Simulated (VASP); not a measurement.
# Si3Ge (P-4m2) in VASP: G0W0 quasiparticle levels with PBEsol

Aim: the G0W0 quasiparticle levels of Si3Ge with PBEsol.

Everything below comes from runs of VASP 6.6.1. Logs are shortened: lines on timing, memory, paths and dates and some standing lists are left out, and cuts for length are marked.

**1. The cell of the first run**

It takes space group P-4m2 (No. 115, tetragonal). The conventional cell has a = 3.888 Å, b = 3.888 Å, c = 5.484 Å, α = 90.00°, β = 90.00°, γ = 90.00°. Si (site symmetry 2mm) has 2 Si at 2.36 Å and 2 Ge at 2.39 Å within 3.1 Å. Si (site symmetry -4m2) has 4 Si at 2.36 Å within 3.1 Å. Within 3.2 Å of Ge (site symmetry -4m2) lie 4 Si at 2.39 Å.

**2. G0W0 quasiparticle levels, PBEsol**

Input file POSCAR:

```
Si3Ge
1.0
    3.8880966177      0.0000000000      0.0000000000
    0.0000000000      3.8880966177      0.0000000000
    0.0000000000      0.0000000000      5.4836775972
Si Ge
3 1
Direct
    0.5000000000      0.0000000000      0.7548774920
    0.5000000000      0.5000000000      0.0000000000
    0.0000000000      0.5000000000      0.2451225080
    0.0000000000      0.0000000000      0.5000000000
```

Input file INCAR.step1:

```
  PREC = Accurate
  ENCUT = 500
  EDIFF = 1E-8
  ISMEAR = 0
  SIGMA = 0.01
  LREAL = False
  LASPH = True
  NELM = 100
  ALGO = Normal
  LWAVE = True
  LCHARG = False
  GGA = PS
```

Input file INCAR.step2:

```
  PREC = Accurate
  ENCUT = 500
  EDIFF = 1E-8
  ISMEAR = 0
  SIGMA = 0.01
  LREAL = False
  LASPH = True
  NELM = 1
  ALGO = Exact
  LWAVE = True
  LCHARG = False
  GGA = PS
  NBANDS = 230
  LOPTICS = True
  ISTART = 1
```

Input file INCAR.step3:

```
  PREC = Accurate
  ENCUT = 500
  EDIFF = 1E-8
  ISMEAR = 0
  SIGMA = 0.01
  LREAL = False
  LASPH = True
  ALGO = EVGW0
  LWAVE = False
  LCHARG = False
  GGA = PS
  NELMGW = 1
  NBANDS = 230
  ENCUTGW = 60.0
  NOMEGA = 48
  PRECFOCK = Fast
  ISTART = 1
  NBANDSGW = 21
```

Input file KPOINTS:

```
Automatic mesh
0
Gamma
  4 4 2
```

Potentials or basis: VASP PAW PBE potentials, release 64 (Si_GW, Ge_d_GW).

Launch:

```
> cat potpaw_PBE.64/Si_GW/POTCAR potpaw_PBE.64/Ge_d_GW/POTCAR > POTCAR
> cp INCAR.step1 INCAR
> mpirun -np 1 vasp_std > vasp.out
> cp INCAR.step2 INCAR
> mpirun -np 1 vasp_std > vasp.out
> cp INCAR.step3 INCAR
> mpirun -np 1 vasp_std > vasp.out
```

OUTCAR:

```text
PREC = Accurate
   ENCUT = 500
   EDIFF = 1E-8
   ISMEAR = 0
   LREAL = False
   LASPH = True
   GGA = PS
   NELMGW = 1
   ENCUTGW = 60.0
   PRECFOCK = Fast
   ISTART = 1

 ion  position               nearest neighbor table
   1  0.500  0.000  0.755-   2 2.36   2 2.36   4 2.39   4 2.39
   2  0.500  0.500  0.000-   1 2.36   3 2.36   1 2.36   3 2.36
   3  0.000  0.500  0.245-   2 2.36   2 2.36   4 2.39   4 2.39
   4  0.000  0.000  0.500-   1 2.39   3 2.39   3 2.39   1 2.39

  LATTYP: Found a simple tetragonal cell.
 ALAT       =     3.8880966177
 C/A-ratio  =     1.4103758565

  Lattice vectors:

 A1 = (   3.8880966177,   0.0000000000,   0.0000000000)
 A2 = (   0.0000000000,   3.8880966177,   0.0000000000)
 A3 = (   0.0000000000,   0.0000000000,   5.4836775972)

Analysis of symmetry for initial positions (statically):
=====================================================================
 Subroutine PRICEL returns:
 Original cell was already a primitive cell.

 Routine SETGRP: Setting up the symmetry group for a
 simple tetragonal supercell.

 Subroutine GETGRP returns: Found  8 space group operations
 (whereof  8 operations were pure point group operations)
 out of a pool of 16 trial point group operations.

The static configuration has the point symmetry D_2d.

Analysis of symmetry for dynamics (positions and initial velocities):
=====================================================================
 Subroutine PRICEL returns:
 Original cell was already a primitive cell.

 Routine SETGRP: Setting up the symmetry group for a
 simple tetragonal supercell.

 Subroutine GETGRP returns: Found  8 space group operations
 (whereof  8 operations were pure point group operations)
 out of a pool of 16 trial point group operations.

The dynamic configuration has the point symmetry D_2d.

 Subroutine INISYM returns: Found  8 space group operations
 (whereof  8 operations are pure point group operations),
 and found     1 'primitive' translations

----------------------------------------------------------------------------------------

                                     Primitive cell

  volume of cell :      82.8984

  direct lattice vectors                    reciprocal lattice vectors
     3.888096618  0.000000000  0.000000000     0.257195255  0.000000000  0.000000000
[... 47 lines left out ...]
  0.000000  0.000000  0.000000      1.000000
  0.250000  0.000000  0.000000      4.000000
  0.500000  0.000000  0.000000      2.000000
  0.250000  0.250000  0.000000      4.000000
  0.500000  0.250000  0.000000      4.000000
  0.500000  0.500000  0.000000      1.000000
  0.000000  0.000000  0.500000      1.000000
  0.250000  0.000000  0.500000      4.000000
  0.500000  0.000000  0.500000      2.000000
  0.250000  0.250000  0.500000      4.000000
  0.500000  0.250000  0.500000      4.000000
  0.500000  0.500000  0.500000      1.000000
   k-points           NKPTS =     12   k-points in BZ     NKDIM =     32   number of bands    NBANDS=    230
   number of dos      NEDOS =    301   number of ions     NIONS =      4
   total plane-waves  NPLWV =  31360
   dimension x,y,z NGX =    28 NGY =   28 NGZ =   40
   dimension x,y,z NGXF=    56 NGYF=   56 NGZF=   80
   ions per type =               3   1
   NGX,Y,Z   is equivalent  to a cutoff of  11.97, 11.97, 12.13 a.u.
   NGXF,Y,Z  is equivalent  to a cutoff of  23.94, 23.94, 24.25 a.u.
 SYSTEM =  unknown system
   PREC   = accura    normal or accurate (medium, high low for compatibility)
   ISTART =      1    job   : 0-new  1-cont  2-samecut
   ICHARG =      0    charge: 1-file 2-atom 10-const
   ISPIN  =      1    spin polarized calculation?
   LNONCOLLINEAR =      F non collinear calculations
   LSORBIT =      F    spin-orbit coupling
   LASPH  =      T    aspherical Exc in radial PAW
   ENCUT  =  500.0 eV  36.75 Ry    6.06 a.u.   7.09  7.09 10.00*2*pi/ulx,y,z
   NELM   =     60;   NELMIN=  2; NELMDL=  0     # of ELM steps
   EDIFF  = 0.1E-07   stopping-criterion for ELM
   LREAL  =      F    real-space projection
   EDIFFG = 0.1E-06   stopping-criterion for IOM
   NSW    =      0    number of steps for IOM
   IBRION =     -1    ionic relax: 0-MD 1-quasi-New 2-CG
   NFREE  =      0    steps in history (QN), initial steepest desc. (CG)
   ISIF   =      0    stress and relaxation
   ISYM   =      3    0-nonsym 1-usesym 2-fastsym
   POTIM  = 0.5000    time-step for ionic-motion
   TEBEG  =    0.0;   TEEND  =   0.0 temperature during run
   PSTRESS=    0.0 pullay stress
   NELECT =      26.0000    total number of electrons
   NUPDOWN=      -1.0000    fix difference up-down
   EMIN   =  10.00;   EMAX   =-10.00  energy-range for DOS
   EFERMI =   0.00;   METHOD = LEGACY
   ISMEAR =     0;   SIGMA  =   0.01  broadening in eV -4-tet -1-fermi 0-gaus
   EFERMI_NEDOS =   21; number of points for ismear=-14 and -15
   IALGO  =     38    algorithm
   IMIX   =      4    mixing-type and parameters
     AMIX     =   0.40;   BMIX     =  1.00
     AMIX_MAG =   1.60;   BMIX_MAG =  1.00
  volume/ion in A,a.u.               =      20.72       139.86
  Fermi-wavevector in a.u.,A,eV,Ry     =   1.112288  2.101920 16.832920  1.237185
  Thomas-Fermi vector in A             =   2.248861
   LORBIT       =      0    0 simple, 1 ext, 2 COOP (PROOUT), +10 PAW based schemes
   GGA     = PS    functional components
   LHFCALC =     T    Hartree Fock is set to
   PRECFOCK=fast      Normal, Fast or Accurate (Low or Medium for compatibility)
   ENCUT4O =  -1.0   cutoff for four orbital integrals eV
   NKREDX  =     1    reduce k-point grid by
   NKREDY  =     1    reduce k-point grid by
   NKREDZ  =     1    reduce k-point grid by
   AEXX    =    1.0000 exact exchange contribution
   HFSCREEN=    0.0000 screening length (either q_TF or 0.3 A-1)
   HFSCREENC=   0.0000 screening length for correlation (either q_TF or 0.3 A-1)
   ENCUTFOCK=  -1.0 apply spherical cutoff to Coloumb kernel
   IVDW    =     0    specifies the selected vdW correction
   LEPSILON=     F    determine dielectric tensor
   LRPA    =     F    only Hartree local field effects (RPA)
   LRPAFORCE           =     F    calculate RPA forces
   ENCUTGW             =  60.0    cutoff for response function in eV
   ENCUTGWSOFT         =  48.0    soft cutoff for Coulomb kernel in GW response function in eV
   ENCUTLF             =  -1.0    cutoff for local field effects
   NELMGW              =     1    number of iterations in solving QP/BSE equation
   NELMHF              =     1    number of iterations in the inner HF iteration
   NKREDLFX            =     1    NKREDLFY  =   1   NKREDLFZ  =   1
 non-spin polarized calculation
 Gauss-broadening in eV      SIGMA  =   0.01
  energy-cutoff  :      500.00
  volume of cell :       82.90
 maximum number of plane-waves:      2116
  NGX = 16; NGY = 16; NGZ = 24
   NGX = 15   NGY = 15   NGZ = 19
 maximum number of plane-waves:        99
 NGX is ok and might be reduce to    10

 QP shifts <psi_nk| G(iteration)W_0 |psi_nk>: iteration 1
 for sc-GW calculations column KS-energies equals QP-energies in previous step
 and V_xc(KS)=  KS-energies - (<T + V_ion + V_H > + <T+V_H+V_ion>^1  + <V_x>^1)

 k-point   1 :       0.0000    0.0000    0.0000
  band No.  KS-energies  QP-energies   sigma(KS)   V_xc(KS)     V^pw_x(r,r')   Z            occupation Imag(sigma)

      1     -19.5409     -23.5877     -29.1104     -23.0359     -38.0058       0.6662       2.0000       0.3815
      2     -19.5367     -23.6462     -29.1747     -23.0565     -38.0646       0.6717       2.0000       0.3767
      3     -19.5367     -23.6462     -29.1747     -23.0565     -38.0646       0.6717       2.0000       0.3767
      4     -19.5176     -23.5639     -29.1473     -23.0570     -38.0331       0.6644       2.0000       0.3469
      5     -19.5047     -23.6098     -29.1807     -23.0697     -38.0706       0.6718       2.0000       0.3486
      6      -7.5119      -7.7462     -11.0720     -10.7243     -17.6214       0.6739       2.0000       1.2469
[... 288 lines left out ...]
     20       9.7042      10.0285      -9.9684     -10.4050      -5.0382       0.7427       0.0000      -0.1930
     21       9.7042      10.0285      -9.9684     -10.4050      -5.0382       0.7427       0.0000      -0.1930
```

OUTCAR.step1:

```text
PREC = Accurate
   ENCUT = 500
   EDIFF = 1E-8
   ISMEAR = 0
   LREAL = False
[... 453 lines left out ...]
      1.94405      0.00000      4.13950         0.000000      0.000000      0.042162
      1.94405      1.94405      0.00000         0.000000      0.000000      0.000000
      0.00000      1.94405      1.34417         0.000000     -0.000000     -0.042162
      0.00000      0.00000      2.74184         0.000000     -0.000000      0.000000
 -----------------------------------------------------------------------------------
    total drift:                               -0.000000     -0.000000     -0.000000

  FREE ENERGIE OF THE ION-ELECTRON SYSTEM (eV)
  ---------------------------------------------------
  free  energy   TOTEN  =       -21.9830991117 eV

  energy  without entropy=      -21.9830991117  energy(sigma->0) =      -21.98309911
```

OUTCAR.step2:

```text
PREC = Accurate
   ENCUT = 500
   EDIFF = 1E-8
   ISMEAR = 0
   LREAL = False
[... 885 lines left out ...]
     0.00000    25.56483    25.56483    19.49644     0.00000    -0.00000     0.00000
     1.51397    31.86623    31.86623    26.81813     0.00000    -0.00000     0.00000
     3.02793     4.68809     4.68809     4.67968     0.00000    -0.00000    -0.00000
     4.54190    -6.51342    -6.51342    -3.46790     0.00000     0.00000     0.00000
     6.05586    -7.96957    -7.96957    -9.12413    -0.00000     0.00000     0.00000
     7.56983    -2.95649    -2.95649    -3.44384    -0.00000    -0.00000    -0.00000
[... 92 lines left out ...]
   148.36864     0.98219     0.98219     0.98352    -0.00000     0.00000    -0.00000
   149.88261     0.98260     0.98260     0.98390    -0.00000     0.00000    -0.00000
```

Run time: 14 min. Hardware: 1 thread of Intel Xeon 8259CL, shared host; peak memory 1.4 GiB.

Results:

```
Quasiparticle gap                                   : 0.65 eV
Least direct quasiparticle gap                      : 0.88 eV
Band gap of the starting levels on the mesh         : 0.27 eV
Least direct gap of the starting levels on the mesh : 0.52 eV
```

Caveat: the k points lie up to 0.57 Å⁻¹ apart; bands, screening cutoff and mesh are small and nothing is extrapolated, so the quasiparticle values aren't converged.
